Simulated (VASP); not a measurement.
Wanted: the native input for a VASP 6.6.1 run.

```
Task                   : single point
Functional             : PBEsol
Potentials or basis    : VASP PAW PBE potentials, release 64 (Os)
Cutoff                 : 520 eV
k mesh                 : 22 × 22 × 12
Occupations            : fermi-dirac, width 0.1 eV
Spin                   : no spin polarisation
Dipole correction      : no
Further INCAR settings : ALGO = Normal; EDIFF = 1e-06; NBANDS = 15
```

The structure of Os lies in POSCAR:

```
Os
1.0
    2.6163311851      0.0000000000      0.0000000000
   -1.3081655926      2.2658092710      0.0000000000
    0.0000000000      0.0000000000      4.1250652777
Os
2
Direct
    0.3333333333      0.6666666667      0.2500000000
    0.6666666667      0.3333333333      0.7500000000
```

One way to write it, as run:

INCAR

```
SYSTEM = Os
ALGO = Normal
EDIFF = 1E-6
ENCUT = 520
GGA = PS
ISIF = 2
ISMEAR = -1
LASPH = .TRUE.
LCHARG = .TRUE.
LELF = .TRUE.
LREAL = .FALSE.
LVHAR = .TRUE.
LWAVE = .FALSE.
NBANDS = 15
NELM = 60
PREC = Accurate
SIGMA = 0.1
```

KPOINTS

```
k-points
0
G
  22 22 12
  0 0 0
```

Potentials or basis: VASP PAW PBE potentials, release 64 (Os).

Launch:

```bash
$ cat potpaw_PBE.64/Os/POTCAR > POTCAR
$ mpirun -np 1 vasp_std > vasp.out
```

Results of the run:

- Pressure: 78.1 GPa
- Band gap on the k mesh: zero (bands 8 and 9 overlap by 4.86 eV)

Caveat: the stress differs along the axes, from 76 to 82 GPa; the PAW data sets were made with another functional, which shifts forces and pressure a little; spin-orbit coupling is left out, which moves the levels of the heavy elements.

Wall time 79 s on 1 thread of AMD EPYC 7R43 64-Core Processor (Zen 3), on a shared host, peak memory 0.19 GiB.
